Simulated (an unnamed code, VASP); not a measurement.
One calculation of Al, two programs

File INCAR:

```
SYSTEM = Al
PREC     = Accurate       ! precision mode
ENCUT    = 500            ! plane-wave cutoff, eV
EDIFF    = 1E-6           ! SCF threshold, eV
ISMEAR   = 0              ! smearing method
SIGMA    = 0.15           ! smearing width, eV
LREAL    = .False.        ! projectors in reciprocal space
LASPH    = .True.         ! aspherical terms in the spheres
NELM     = 120            ! most SCF steps
ALGO     = Normal         ! electronic algorithm
ISIF     = 2              ! what is computed and relaxed
LWAVE    = .False.        ! write WAVECAR
LCHARG   = .False.        ! write CHGCAR
GGA      = PS             ! functional
NBANDS   = 22             ! bands
GGA_COMPAT= .False.
```

KPOINTS

```
Automatic mesh
0
Gamma
  21 13 6
  0 0 0
```

Contents of POSCAR:

```
Al
1.0
   -1.6064390039      1.6064390039     -1.6064390039
   -3.2128780077     -3.2128780077      0.0000000000
   -5.8902763475      5.8902763475      6.9612356835
Al
8
Direct
    0.5833333333      0.5000000000      0.0625000000
   -0.6250000000      0.0000000000      0.9375000000
    0.6666666667      0.5000000000      0.3125000000
    0.1250000000      0.0000000000      0.1875000000
   -0.2500000000      0.5000000000      0.5625000000
    0.2083333333      0.0000000000      0.4375000000
   -0.1666666667      0.5000000000      0.8125000000
    0.2916666667      0.0000000000      0.6875000000
```

Input for the unnamed code:

```yaml
crystal:
  lattice:
    - [-1.6064390039, 1.6064390039, -1.6064390039]
    - [-3.2128780077, -3.2128780077, 0.0]
    - [-5.8902763475, 5.8902763475, 6.9612356835]
  atoms:
    - { symbol: Al, position: [0.5833333333, 0.5, 0.0625] }
    - { symbol: Al, position: [-0.625, 0.0, 0.9375] }
    - { symbol: Al, position: [0.6666666667, 0.5, 0.3125] }
    - { symbol: Al, position: [0.125, 0.0, 0.1875] }
    - { symbol: Al, position: [-0.25, 0.5, 0.5625] }
    - { symbol: Al, position: [0.2083333333, 0.0, 0.4375] }
    - { symbol: Al, position: [-0.1666666667, 0.5, 0.8125] }
    - { symbol: Al, position: [0.2916666667, 0.0, 0.6875] }
basis:
  ecutwfc: 420
kpoints:
  mp_grid: { grid: [21, 13, 6] }
hamiltonian:
  xc: pbesol
scf:
  occupations: { method: gaussian, width: 0.15 }
output:
  forces: true
  stress: true
  eigenvalues: true
```

Alike in both runs: task single point; functional PBEsol; k mesh 21 × 13 × 6; occupations gaussian, width 0.15 eV; no spin polarisation.

```csv
,VASP,unnamed code
version,VASP 6.6.1,unnamed code
potentials or method,"VASP PAW PBE potentials, release 64 (Al)","scalar-relativistic, plane waves, PAW"
plane-wave cutoff (eV),500,420
valence electrons in the cell,24,24
```

|  | VASP | unnamed code | unnamed code less VASP |
| --- | --- | --- | --- |
| gap on the k mesh at the Fermi level (eV) | none | none | - |
| pressure (GPa) | 0.7 | 0.7 | -0.06 |
| traceless stress, the component that is largest in VASP (GPa) | 1.30 | 1.29 | -0.007 |
| rms of the force components (eV/Å) | 0.180 | 0.179 | -0.0012 |

VASP's potentials were made for PBE, not for PBEsol. Atom by atom the forces differ by 0.001 eV/Å (rms over components). A gap of «none» marks a metal or a gap that the smearing closes.

How long it took:

- unnamed code: 9.2 s of wall time on 2 threads of an AMD EPYC 9R45 (Zen 5), started by `dft run input.yaml --threads 2 --pin off --max-ram 5120MiB --backend cpu --events-out ev --progress --plain --runs-dir out`.

Each time is that of a single run on a host shared with other jobs, which can slow it. A time includes anything else that the run computed. The unnamed code was a development build. These times show the scale of the cost.
